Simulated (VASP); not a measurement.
# Te2Mo in VASP: single point with PBEsol

Aim: the single point of Te2Mo with PBEsol.

All numbers are computed with VASP 6.6.1; they aren't measurements. Logs are shortened: lines on timing, memory, paths and dates and some standing lists are left out, and cuts for length are marked.

### Step 1. The cell of the first run

The cell holds a slab with vacuum, 3 atoms: a = 3.451 Å, b = 3.451 Å, c = 21.820 Å, α = 90.00°, β = 90.00°, γ = 120.00°.

### Step 2. Single point, PBEsol

INCAR reads:

```
ALGO     = Normal         # electronic algorithm
DIPOL    = 0.5 0.5 0.418
EDIFF    = 1E-6           # SCF threshold, eV
ENCUT    = 400            # plane-wave cutoff, eV
GGA      = PS             # functional
GGA_COMPAT= F            
IDIPOL   = 3            
ISIF     = 2              # what is computed and relaxed
ISMEAR   = 0              # smearing method
LASPH    = T              # aspherical terms in the spheres
LCHARG   = T              # write CHGCAR
LDIPOL   = T            
LELF     = T              # ELF
LREAL    = F              # projectors in reciprocal space
LVACPOTAV= T            
LVHAR    = T            
LWAVE    = F              # write WAVECAR
NBANDS   = 20             # bands
NELM     = 120            # most SCF steps
NELMDL   = -8           
PREC     = Accurate       # precision mode
SIGMA    = 0.04           # smearing width, eV
```

KPOINTS reads:

```
k-points
0
Gamma
  12 12 1
```

POSCAR reads:

```
Te2Mo
1.0
    3.4506422843      0.0000000000      0.0000000000
   -1.7253211422      2.9883438775      0.0000000000
    0.0000000000      0.0000000000     21.8200000000
Te Mo
2 1
Direct
    0.6666666667      0.3333333333      0.3340005409
    0.6666666667      0.3333333333      0.5015833313
    0.3333333333      0.6666666667      0.4177603933
```

Potentials or basis: VASP PAW PBE potentials, release 64 (Te, Mo_sv).

Command:

```
> cat potpaw_PBE.64/Te/POTCAR potpaw_PBE.64/Mo_sv/POTCAR > POTCAR
> mpirun -np 1 vasp_std > vasp.out
```

OUTCAR:

```text
EDIFF = 1E-6
   ENCUT = 400
   GGA = PS
   ISIF = 2
   ISMEAR = 0
   LASPH = T
   LREAL = F
   NELM = 120
   NELMDL = -8
   PREC = Accurate

 ion  position               nearest neighbor table
   1  0.667  0.333  0.334-   3 2.70   3 2.70   3 2.70   2 3.66
   2  0.667  0.333  0.502-   3 2.70   3 2.70   3 2.70   1 3.66
   3  0.333  0.667  0.418-   1 2.70   1 2.70   1 2.70   2 2.70   2 2.70   2 2.70

  LATTYP: Found a hexagonal cell.
 ALAT       =     3.4506422843
 C/A-ratio  =     6.3234604466

  Lattice vectors:

 A1 = (   3.4506422843,   0.0000000000,   0.0000000000)
 A2 = (  -1.7253211422,   2.9883438775,   0.0000000000)
 A3 = (   0.0000000000,   0.0000000000,  21.8200000000)

Analysis of symmetry for initial positions (statically):
=====================================================================
 Subroutine PRICEL returns:
 Original cell was already a primitive cell.

 Routine SETGRP: Setting up the symmetry group for a
 hexagonal supercell.

 Subroutine GETGRP returns: Found  6 space group operations
 (whereof  6 operations were pure point group operations)
 out of a pool of 24 trial point group operations.

The static configuration has the point symmetry C_3v.

Analysis of symmetry for dynamics (positions and initial velocities):
=====================================================================
 Subroutine PRICEL returns:
 Original cell was already a primitive cell.

 Routine SETGRP: Setting up the symmetry group for a
 hexagonal supercell.

 Subroutine GETGRP returns: Found  6 space group operations
 (whereof  6 operations were pure point group operations)
 out of a pool of 24 trial point group operations.

The dynamic configuration has the point symmetry C_3v.

 Subroutine INISYM returns: Found  6 space group operations
 (whereof  6 operations are pure point group operations),
 and found     1 'primitive' translations

----------------------------------------------------------------------------------------

                                     Primitive cell

  volume of cell :     225.0014

  direct lattice vectors                    reciprocal lattice vectors
     3.450642284  0.000000000  0.000000000     0.289801120  0.167316755  0.000000000
    -1.725321142  2.988343878  0.000000000     0.000000000  0.334633510  0.000000000
     0.000000000  0.000000000 21.820000000     0.000000000  0.000000000  0.045829514

  length of vectors
     3.450642284  3.450642284 21.820000000     0.334633510  0.334633510  0.045829514

  position of ions in fractional coordinates (direct lattice)
     0.666666667  0.333333333  0.334000541
     0.666666667  0.333333333  0.501583331
     0.333333333  0.666666667  0.417760393

  ion indices of the primitive-cell ions
   primitive index   ion index
                 1           1
                 2           2
                 3           3

----------------------------------------------------------------------------------------

 KPOINTS: k-points

Automatic generation of k-mesh.
 Grid dimensions read from file:
 generate k-points for:   12   12    1

 Generating k-lattice:

  Cartesian coordinates                     Fractional coordinates (reciprocal lattice)
     0.024150093  0.013943063  0.000000000     0.083333333 -0.000000000  0.000000000
     0.000000000  0.027886126  0.000000000     0.000000000  0.083333333  0.000000000
     0.000000000  0.000000000  0.045829514     0.000000000  0.000000000  1.000000000

  Length of vectors
     0.027886126  0.027886126  0.045829514

  Shift w.r.t. Gamma in fractional coordinates (k-lattice)
     0.000000000  0.000000000  0.000000000

 Subroutine IBZKPT returns following result:
 ===========================================

 Found     19 irreducible k-points:

 Following reciprocal coordinates:
            Coordinates               Weight
  0.000000  0.000000  0.000000      1.000000
  0.083333  0.000000  0.000000      6.000000
  0.166667  0.000000  0.000000      6.000000
  0.250000  0.000000  0.000000      6.000000
  0.333333 -0.000000  0.000000      6.000000
  0.416667 -0.000000  0.000000      6.000000
[... 11 lines left out ...]
  0.333333  0.250000  0.000000     12.000000
  0.333333  0.333333  0.000000      2.000000
   k-points           NKPTS =     19   k-points in BZ     NKDIM =     19   number of bands    NBANDS=     20
   number of dos      NEDOS =    301   number of ions     NIONS =      3
   total plane-waves  NPLWV =  82944
   dimension x,y,z NGX =    24 NGY =   24 NGZ =  144
   dimension x,y,z NGXF=    48 NGYF=   48 NGZF=  288
   ions per type =               2   1
   NGX,Y,Z   is equivalent  to a cutoff of  11.56, 11.56, 10.97 a.u.
   NGXF,Y,Z  is equivalent  to a cutoff of  23.13, 23.13, 21.94 a.u.
 SYSTEM =  unknown system
   PREC   = accura    normal or accurate (medium, high low for compatibility)
   ISTART =      0    job   : 0-new  1-cont  2-samecut
   ICHARG =      2    charge: 1-file 2-atom 10-const
   ISPIN  =      1    spin polarized calculation?
   LNONCOLLINEAR =      F non collinear calculations
   LSORBIT =      F    spin-orbit coupling
   LASPH  =      T    aspherical Exc in radial PAW
   ENCUT  =  400.0 eV  29.40 Ry    5.42 a.u.   5.63  5.63 35.58*2*pi/ulx,y,z
   NELM   =    120;   NELMIN=  2; NELMDL= -8     # of ELM steps
   EDIFF  = 0.1E-05   stopping-criterion for ELM
   LREAL  =      F    real-space projection
   EDIFFG = 0.1E-04   stopping-criterion for IOM
   NSW    =      0    number of steps for IOM
   IBRION =     -1    ionic relax: 0-MD 1-quasi-New 2-CG
   NFREE  =      0    steps in history (QN), initial steepest desc. (CG)
   ISIF   =      2    stress and relaxation
   ISYM   =      2    0-nonsym 1-usesym 2-fastsym
   POTIM  = 0.5000    time-step for ionic-motion
   TEBEG  =    0.0;   TEEND  =   0.0 temperature during run
   PSTRESS=    0.0 pullay stress
   NELECT =      26.0000    total number of electrons
   NUPDOWN=      -1.0000    fix difference up-down
   EMIN   =  10.00;   EMAX   =-10.00  energy-range for DOS
   EFERMI =   0.00;   METHOD = LEGACY
   ISMEAR =     0;   SIGMA  =   0.04  broadening in eV -4-tet -1-fermi 0-gaus
   EFERMI_NEDOS =   21; number of points for ismear=-14 and -15
   IALGO  =     38    algorithm
   IMIX   =      4    mixing-type and parameters
     AMIX     =   0.40;   BMIX     =  1.00
     AMIX_MAG =   1.60;   BMIX_MAG =  1.00
  volume/ion in A,a.u.               =      75.00       506.13
  Fermi-wavevector in a.u.,A,eV,Ry     =   0.797390  1.506849  8.651006  0.635831
  Thomas-Fermi vector in A             =   1.904098
   LORBIT       =      0    0 simple, 1 ext, 2 COOP (PROOUT), +10 PAW based schemes
   GGA     = PS    functional components
   LHFCALC =     F    Hartree Fock is set to
   AEXX    =    0.0000 exact exchange contribution
   IVDW    =     0    specifies the selected vdW correction
   LEPSILON=     F    determine dielectric tensor
   LRPA    =     F    only Hartree local field effects (RPA)
 non-spin polarized calculation
 Gauss-broadening in eV      SIGMA  =   0.04
  energy-cutoff  :      400.00
  volume of cell :      225.00
 maximum number of plane-waves:      4119
 NGX is ok and might be reduce to    24
   NGX = 11   NGY = 11   NGZ = 71

 dipolmoment           0.000000      0.000000      0.000008 electrons x Angstroem

 number of electron      25.9999999 magnetization

 dipolmoment           0.000000      0.000000     -0.000106 electrons x Angstroem

 Free energy of the ion-electron system (eV)
  ---------------------------------------------------
  ext. energy  EPLUGINS =         0.00000000
  ---------------------------------------------------
  free energy    TOTEN  =       -19.60250603 eV

  energy without entropy =      -19.60250603  energy(sigma->0) =      -19.60250603

 E-fermi :  -0.3259     XC(G=0):  -3.9546

 val. band max:       -0.6282001308   @ k =   0.3333   0.3333   0.0000
 cond. band min:       0.6115182898   @ k =   0.2500   0.1667   0.0000
 fundamental gap:      1.2397184207
 Fermi energy:        -0.3259455912

 k-point     1 :       0.0000    0.0000    0.0000
  band No.  band energies     occupation
      1     -61.1410      2.00000
      2     -35.3827      2.00000
      3     -35.1868      2.00000
      4     -35.1868      2.00000
      5     -13.5298      2.00000
      6     -12.6068      2.00000
[... 12 lines left out ...]
     19       3.8986      0.00000
     20       4.5416      0.00000

 k-point     2 :       0.0833    0.0000    0.0000
  band No.  band energies     occupation
      1     -61.1401      2.00000
      2     -35.3803      2.00000
      3     -35.1977      2.00000
      4     -35.1894      2.00000
      5     -13.4242      2.00000
      6     -12.5315      2.00000
[... 12 lines left out ...]
     19       4.0228      0.00000
     20       4.6737      0.00000

 k-point     3 :       0.1667    0.0000    0.0000
  band No.  band energies     occupation
      1     -61.1378      2.00000
      2     -35.3738      2.00000
      3     -35.2274      2.00000
      4     -35.1962      2.00000
      5     -13.1163      2.00000
      6     -12.3124      2.00000
[... 12 lines left out ...]
     19       4.3817      0.00000
     20       5.0080      0.00000

 k-point     4 :       0.2500    0.0000    0.0000
  band No.  band energies     occupation
      1     -61.1346      2.00000
      2     -35.3648      2.00000
      3     -35.2675      2.00000
      4     -35.2056      2.00000
      5     -12.6359      2.00000
      6     -11.9725      2.00000
[... 314 lines left out ...]
 k-point    18 :       0.3333    0.2500    0.0000
  band No.  band energies     occupation
      1     -61.1269      2.00000
      2     -35.3437      2.00000
      3     -35.3196      2.00000
      4     -35.2703      2.00000
      5     -11.0118      2.00000
      6     -10.8518      2.00000
[... 12 lines left out ...]
     19       5.4006      0.00000
     20       6.4795      0.00000

 k-point    19 :       0.3333    0.3333    0.0000
  band No.  band energies     occupation
      1     -61.1265      2.00000
      2     -35.3425      2.00000
      3     -35.3078      2.00000
      4     -35.2887      2.00000
      5     -10.8942      2.00000
      6     -10.7682      2.00000
[... 12 lines left out ...]
     19       4.5994      0.00000
     20       6.6636      0.00000

------------------------ aborting loop because EDIFF is reached ----------------------------------------

  FORCE on cell =-STRESS in cart. coord.  units (eV):
  Direction    XX          YY          ZZ          XY          YZ          ZX
  --------------------------------------------------------------------------------------
  -------------------------------------------------------------------------------------
  Total        0.6553436      0.6553436     -0.4526580     -0.0000000      0.0000000     -0.0000000
  in kB        4.6665333      4.6665333     -3.2232611     -0.0000000      0.0000000     -0.0000000
  external PRESSURE =       2.0366018 kB  Pullay stress =       0.0000000 kB

 VOLUME and BASIS-vectors are now :
 -----------------------------------------------------------------------------
  energy-cutoff  :      400.00
  volume of cell :      225.00
      direct lattice vectors                 reciprocal lattice vectors
     3.450642284  0.000000000  0.000000000     0.289801120  0.167316755  0.000000000
    -1.725321142  2.988343878  0.000000000     0.000000000  0.334633510  0.000000000
     0.000000000  0.000000000 21.820000000     0.000000000  0.000000000  0.045829514

 POSITION                                       TOTAL-FORCE (eV/Angst)
 -----------------------------------------------------------------------------------
      1.72532      0.99611      7.28789         0.000000     -0.000000      0.087824
      1.72532      0.99611     10.94455        -0.000000     -0.000000     -0.102779
     -0.00000      1.99223      9.11553         0.000000      0.000000      0.014955
 -----------------------------------------------------------------------------------
    total drift:                                0.000000     -0.000000     -0.000824

  FREE ENERGIE OF THE ION-ELECTRON SYSTEM (eV)
  ---------------------------------------------------
  free  energy   TOTEN  =       -19.6025060323 eV

  energy  without entropy=      -19.6025060323  energy(sigma->0) =      -19.60250603

 vacuum level on the upper side and lower side of the slab         4.246         4.248
```

It took 53 s on 1 thread of Intel Xeon Platinum 8559C (Emerald Rapids), shared host; peak memory 0.28 GiB.

Results:

```
Free energy            : -19.6025 eV
Largest force          : 0.103 eV/Å
Band gap on the k mesh : 1.24 eV (least direct gap 1.32 eV)
```

Forces in eV/Å, atoms in the order of the input:
```
Te   0.000  0.000  0.088
Te   0.000  0.000 -0.103
Mo   0.000  0.000  0.015
```

Caveat: the PAW data sets were made with another functional, which shifts forces and pressure a little; spin-orbit coupling is left out, which moves the levels of the heavy elements.
